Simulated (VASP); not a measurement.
# Al3GaN4 (P-4) in VASP: single point with RPBE

Aim: the single point of Al3GaN4 with RPBE.

All numbers are computed with VASP 6.6.1; they aren't measurements. Logs are shortened: lines on timing, memory, paths and dates and some standing lists are left out, and cuts for length are marked.

## Step 1: The cell of the first run

Symmetry: P-4, No. 81, tetragonal system. The conventional cell has a = 4.407 Å, b = 4.407 Å, c = 4.407 Å, α = 90.00°, β = 90.00°, γ = 90.00°. Al (site symmetry 2) has 4 N at 1.88 to 1.91 Å within 2.5 Å. Within 2.5 Å of Al (site symmetry -4) lie 4 N at 1.90 Å. Within 2.6 Å of Ga (site symmetry -4) lie 4 N at 1.95 Å. Within 2.5 Å of N (site symmetry 1) lie 3 Al at 1.88 to 1.91 Å and 1 Ga at 1.95 Å.

## Step 2: Single point, RPBE

File INCAR:

```
SYSTEM = Al3GaN4
  PREC = Accurate
  ENCUT = 600
  EDIFF = 1E-6
  ISMEAR = 0
  SIGMA = 0.05
  LREAL = .FALSE.
  LASPH = .TRUE.
  NELM = 120
  ALGO = Normal
  ISIF = 2
  LWAVE = .FALSE.
  LCHARG = .TRUE.
  GGA = RP
  LELF = .TRUE.
  LVHAR = .TRUE.
  NBANDS = 31
  GGA_COMPAT = .FALSE.
```

File KPOINTS:

```
Automatic mesh
0
Gamma
  6 6 6
  0.5 0.5 0.5
```

File POSCAR:

```
Al3GaN4
1.0
    4.4069948404      0.0000000000      0.0000000000
    0.0000000000      4.4069948404      0.0000000000
    0.0000000000      0.0000000000      4.4069948404
Al Ga N
3 1 4
Direct
    0.5000000000      0.5170183998      0.0000000000
    0.5000000000      0.0000000000      0.5000000000
    0.0000000000      0.4829816002      0.5000000000
    0.0000000000      0.0000000000      0.0000000000
    0.7505492024      0.7447077174      0.2611337676
    0.7388662324      0.2552922826      0.7505492024
    0.2494507976      0.7447077174      0.7388662324
    0.2611337676      0.2552922826      0.2494507976
```

Potentials or basis: VASP PAW PBE potentials, release 64 (Al, Ga_d, N).

Started as:

```sh
cat potpaw_PBE.64/Al/POTCAR potpaw_PBE.64/Ga_d/POTCAR potpaw_PBE.64/N/POTCAR > POTCAR
mpirun -np 1 vasp_std > vasp.out
```

OUTCAR:

```text
SYSTEM = Al3GaN4
   PREC = Accurate
   ENCUT = 600
   EDIFF = 1E-6
   ISMEAR = 0
   LREAL = .FALSE.
   LASPH = .TRUE.
   NELM = 120
   ISIF = 2
   GGA = RP

 ion  position               nearest neighbor table
   1  0.500  0.517  0.000-   5 1.88   7 1.88   6 1.91   8 1.91   2 3.06   4 3.06   2 3.06   4 3.06
                             3 3.12   3 3.12   3 3.12   3 3.12   2 3.17   2 3.17
   2  0.500  0.000  0.500-   5 1.90   6 1.90   7 1.90   8 1.90   1 3.06   3 3.06   1 3.06   3 3.06
                             4 3.12   4 3.12   4 3.12   4 3.12   1 3.17   1 3.17   3 3.17   3 3.17
   3  0.000  0.483  0.500-   6 1.88   8 1.88   7 1.91   5 1.91   2 3.06   4 3.06   4 3.06   2 3.06
                             1 3.12   1 3.12   1 3.12   1 3.12   2 3.17   2 3.17
   4  0.000  0.000  0.000-   5 1.95   6 1.95   7 1.95   8 1.95   1 3.06   3 3.06   3 3.06   1 3.06
                             2 3.12   2 3.12   2 3.12   2 3.12
   5  0.751  0.745  0.261-   1 1.88   2 1.90   3 1.91   4 1.95
   6  0.739  0.255  0.751-   3 1.88   2 1.90   1 1.91   4 1.95
   7  0.249  0.745  0.739-   1 1.88   2 1.90   3 1.91   4 1.95
   8  0.261  0.255  0.249-   3 1.88   2 1.90   1 1.91   4 1.95

  LATTYP: Found a simple cubic cell.
 ALAT       =     4.4069948404

  Lattice vectors:

 A1 = (   4.4069948404,   0.0000000000,   0.0000000000)
 A2 = (   0.0000000000,   4.4069948404,   0.0000000000)
 A3 = (   0.0000000000,   0.0000000000,   4.4069948404)

Analysis of symmetry for initial positions (statically):
=====================================================================
 Subroutine PRICEL returns:
 Original cell was already a primitive cell.

 Routine SETGRP: Setting up the symmetry group for a
 simple cubic supercell.

 Subroutine GETGRP returns: Found  4 space group operations
 (whereof  4 operations were pure point group operations)
 out of a pool of 48 trial point group operations.

The static configuration has the point symmetry S_4 .

Analysis of symmetry for dynamics (positions and initial velocities):
=====================================================================
 Subroutine PRICEL returns:
 Original cell was already a primitive cell.

 Routine SETGRP: Setting up the symmetry group for a
 simple cubic supercell.

 Subroutine GETGRP returns: Found  4 space group operations
 (whereof  4 operations were pure point group operations)
 out of a pool of 48 trial point group operations.

The dynamic configuration has the point symmetry S_4 .

 Subroutine INISYM returns: Found  4 space group operations
 (whereof  4 operations are pure point group operations),
 and found     1 'primitive' translations

----------------------------------------------------------------------------------------

                                     Primitive cell

  volume of cell :      85.5909

  direct lattice vectors                    reciprocal lattice vectors
     4.406994840  0.000000000  0.000000000     0.226911997  0.000000000  0.000000000
     0.000000000  4.406994840  0.000000000     0.000000000  0.226911997  0.000000000
     0.000000000  0.000000000  4.406994840     0.000000000  0.000000000  0.226911997

  length of vectors
     4.406994840  4.406994840  4.406994840     0.226911997  0.226911997  0.226911997

  position of ions in fractional coordinates (direct lattice)
     0.500000000  0.517018400  0.000000000
     0.500000000  0.000000000  0.500000000
     0.000000000  0.482981600  0.500000000
     0.000000000  0.000000000  0.000000000
     0.750549202  0.744707717  0.261133768
     0.738866232  0.255292283  0.750549202
     0.249450798  0.744707717  0.738866232
     0.261133768  0.255292283  0.249450798

  ion indices of the primitive-cell ions
   primitive index   ion index
                 1           1
                 2           2
                 3           3
                 4           4
                 5           5
                 6           6
                 7           7
                 8           8

----------------------------------------------------------------------------------------

 KPOINTS: Automatic mesh

Automatic generation of k-mesh.
 Grid dimensions read from file:
 generate k-points for:    6    6    6

 Generating k-lattice:

  Cartesian coordinates                     Fractional coordinates (reciprocal lattice)
     0.037818666  0.000000000  0.000000000     0.166666667  0.000000000  0.000000000
     0.000000000  0.037818666  0.000000000     0.000000000  0.166666667  0.000000000
     0.000000000  0.000000000  0.037818666     0.000000000  0.000000000  0.166666667

  Length of vectors
     0.037818666  0.037818666  0.037818666

  Shift w.r.t. Gamma in fractional coordinates (k-lattice)
     0.500000000  0.500000000  0.500000000

 Subroutine IBZKPT returns following result:
 ===========================================

 Found     27 irreducible k-points:

 Following reciprocal coordinates:
            Coordinates               Weight
  0.083333  0.083333  0.083333      8.000000
  0.250000  0.083333  0.083333      8.000000
  0.083333  0.250000  0.083333      8.000000
  0.083333  0.083333  0.250000      8.000000
  0.416667  0.083333  0.083333      8.000000
  0.083333  0.416667  0.083333      8.000000
[... 16 lines left out ...]
  0.250000  0.250000  0.416667      8.000000
  0.416667  0.416667  0.250000      8.000000
 [... further k-points ...]
   k-points           NKPTS =     27   k-points in BZ     NKDIM =     27   number of bands    NBANDS=     31
   number of dos      NEDOS =    301   number of ions     NIONS =      8
   total plane-waves  NPLWV =  46656
   dimension x,y,z NGX =    36 NGY =   36 NGZ =   36
   dimension x,y,z NGXF=    72 NGYF=   72 NGZF=   72
   ions per type =               3   1   4
   NGX,Y,Z   is equivalent  to a cutoff of  13.58, 13.58, 13.58 a.u.
   NGXF,Y,Z  is equivalent  to a cutoff of  27.16, 27.16, 27.16 a.u.
 SYSTEM =  Al3GaN4
   PREC   = accura    normal or accurate (medium, high low for compatibility)
   ISTART =      0    job   : 0-new  1-cont  2-samecut
   ICHARG =      2    charge: 1-file 2-atom 10-const
   ISPIN  =      1    spin polarized calculation?
   LNONCOLLINEAR =      F non collinear calculations
   LSORBIT =      F    spin-orbit coupling
   LASPH  =      T    aspherical Exc in radial PAW
   ENCUT  =  600.0 eV  44.10 Ry    6.64 a.u.   8.80  8.80  8.80*2*pi/ulx,y,z
   NELM   =    120;   NELMIN=  2; NELMDL= -5     # of ELM steps
   EDIFF  = 0.1E-05   stopping-criterion for ELM
   LREAL  =      F    real-space projection
   EDIFFG = 0.1E-04   stopping-criterion for IOM
   NSW    =      0    number of steps for IOM
   IBRION =     -1    ionic relax: 0-MD 1-quasi-New 2-CG
   NFREE  =      0    steps in history (QN), initial steepest desc. (CG)
   ISIF   =      2    stress and relaxation
   ISYM   =      2    0-nonsym 1-usesym 2-fastsym
   POTIM  = 0.5000    time-step for ionic-motion
   TEBEG  =    0.0;   TEEND  =   0.0 temperature during run
   PSTRESS=    0.0 pullay stress
   NELECT =      42.0000    total number of electrons
   NUPDOWN=      -1.0000    fix difference up-down
   EMIN   =  10.00;   EMAX   =-10.00  energy-range for DOS
   EFERMI =   0.00;   METHOD = LEGACY
   ISMEAR =     0;   SIGMA  =   0.05  broadening in eV -4-tet -1-fermi 0-gaus
   EFERMI_NEDOS =   21; number of points for ismear=-14 and -15
   IALGO  =     38    algorithm
   IMIX   =      4    mixing-type and parameters
     AMIX     =   0.40;   BMIX     =  1.00
     AMIX_MAG =   1.60;   BMIX_MAG =  1.00
  volume/ion in A,a.u.               =      10.70        72.20
  Fermi-wavevector in a.u.,A,eV,Ry     =   1.291265  2.440137 22.685883  1.667365
  Thomas-Fermi vector in A             =   2.423046
   LORBIT       =      0    0 simple, 1 ext, 2 COOP (PROOUT), +10 PAW based schemes
   GGA     = RP    functional components
   LHFCALC =     F    Hartree Fock is set to
   AEXX    =    0.0000 exact exchange contribution
   IVDW    =     0    specifies the selected vdW correction
   LEPSILON=     F    determine dielectric tensor
   LRPA    =     F    only Hartree local field effects (RPA)
 non-spin polarized calculation
 Gauss-broadening in eV      SIGMA  =   0.05
  energy-cutoff  :      600.00
  volume of cell :       85.59
 maximum number of plane-waves:      2884
   NGX = 17   NGY = 17   NGZ = 17

 number of electron      41.9999983 magnetization

 Free energy of the ion-electron system (eV)
  ---------------------------------------------------
  ext. energy  EPLUGINS =         0.00000000
  ---------------------------------------------------
  free energy    TOTEN  =       -53.56955976 eV

  energy without entropy =      -53.56955976  energy(sigma->0) =      -53.56955976

 E-fermi :   6.0877     XC(G=0): -10.9818

 val. band max:        5.8192196209   @ k =   0.0833   0.0833   0.0833
 cond. band min:       9.6370475354   @ k =   0.0833   0.0833   0.0833
 fundamental gap:      3.8178279145
 Fermi energy:         6.0877438991

 k-point     1 :       0.0833    0.0833    0.0833
  band No.  band energies     occupation
      1      -9.2788      2.00000
      2      -7.6603      2.00000
      3      -7.6542      2.00000
      4      -7.6373      2.00000
      5      -6.7991      2.00000
      6      -6.7985      2.00000
[... 23 lines left out ...]
     30      17.9515      0.00000
     31      17.9587      0.00000

 k-point     2 :       0.2500    0.0833    0.0833
  band No.  band energies     occupation
      1      -9.0400      2.00000
      2      -7.7846      2.00000
      3      -7.6684      2.00000
      4      -7.6461      2.00000
      5      -6.7963      2.00000
      6      -6.7902      2.00000
[... 23 lines left out ...]
     30      17.9725      0.00000
     31      18.1614      0.00000

 k-point     3 :       0.0833    0.2500    0.0833
  band No.  band energies     occupation
      1      -9.0400      2.00000
      2      -7.7862      2.00000
      3      -7.6678      2.00000
      4      -7.6455      2.00000
      5      -6.7968      2.00000
      6      -6.7897      2.00000
[... 703 lines left out ...]
     30      16.8611      0.00000
     31      17.3559      0.00000

 k-point    24 :       0.4167    0.4167    0.2500
  band No.  band energies     occupation
      1      -8.1554      2.00000
      2      -7.9648      2.00000
      3      -7.9250      2.00000
      4      -7.5449      2.00000
      5      -6.7746      2.00000
      6      -6.7679      2.00000
[... 23 lines left out ...]
     30      16.9276      0.00000
     31      17.1380      0.00000

 [... further k-points ...]

------------------------ aborting loop because EDIFF is reached ----------------------------------------

  FORCE on cell =-STRESS in cart. coord.  units (eV):
  Direction    XX          YY          ZZ          XY          YZ          ZX
  --------------------------------------------------------------------------------------
  -------------------------------------------------------------------------------------
  Total        3.9453565      3.7901710      3.9453565      0.0000000      0.0000000     -0.0000008
  in kB       73.8531806     70.9482624     73.8531806      0.0000000      0.0000000     -0.0000150
  external PRESSURE =      72.8848745 kB  Pullay stress =       0.0000000 kB

 VOLUME and BASIS-vectors are now :
 -----------------------------------------------------------------------------
  energy-cutoff  :      600.00
  volume of cell :       85.59
      direct lattice vectors                 reciprocal lattice vectors
     4.406994840  0.000000000  0.000000000     0.226911997  0.000000000  0.000000000
     0.000000000  4.406994840  0.000000000     0.000000000  0.226911997  0.000000000
     0.000000000  0.000000000  4.406994840     0.000000000  0.000000000  0.226911997

 POSITION                                       TOTAL-FORCE (eV/Angst)
 -----------------------------------------------------------------------------------
      2.20350      2.27850      0.00000        -0.000000     -0.802138      0.000000
      2.20350      0.00000      2.20350        -0.000000      0.000000      0.000000
      0.00000      2.12850      2.20350        -0.000000      0.802138      0.000000
      0.00000      0.00000      0.00000        -0.000000      0.000000      0.000000
      3.30767      3.28192      1.15082        -0.243880     -0.100265     -0.041752
      3.25618      1.12507      3.30767         0.041752      0.100265     -0.243880
      1.09933      3.28192      3.25618         0.243880     -0.100265      0.041752
      1.15082      1.12507      1.09933        -0.041752      0.100265      0.243880
 -----------------------------------------------------------------------------------
    total drift:                                0.000000     -0.000000     -0.000000

  FREE ENERGIE OF THE ION-ELECTRON SYSTEM (eV)
  ---------------------------------------------------
  free  energy   TOTEN  =       -53.5695597591 eV

  energy  without entropy=      -53.5695597591  energy(sigma->0) =      -53.56955976
```

It took 73 s on 1 thread of Intel Xeon (Emerald Rapids), shared host; peak memory 0.25 GiB.

Results:

```yaml
Free_energy: -53.5696 eV
Pressure: 7.3 GPa
Largest_force: 0.802 eV/Å
Band_gap_on_the_k_mesh: 3.82 eV
```

Forces in eV/Å, atoms in the order of the input:
```
Al   0.000 -0.802  0.000
Al   0.000  0.000  0.000
Al   0.000  0.802  0.000
Ga   0.000  0.000  0.000
N   -0.244 -0.100 -0.042
N    0.042  0.100 -0.244
N    0.244 -0.100  0.042
N   -0.042  0.100  0.244
```

Stress tensor (GPa, compression positive):
```
7.39 0.00 0.00
0.00 7.09 0.00
0.00 0.00 7.39
```

Levels at points of the mesh, in eV from the valence-band top:
```
           k point  band 19  band 20  band 21  band 22  band 23  band 24
(0.08, 0.08, 0.08)    -0.58     0.00     0.00     3.82     3.87     3.88
```

Caveat: the cell stands under pressure; the PAW data sets were made with another functional, which shifts forces and pressure a little; a shifted mesh leaves out Γ, where band edges can lie. A k mesh can miss the band edges.
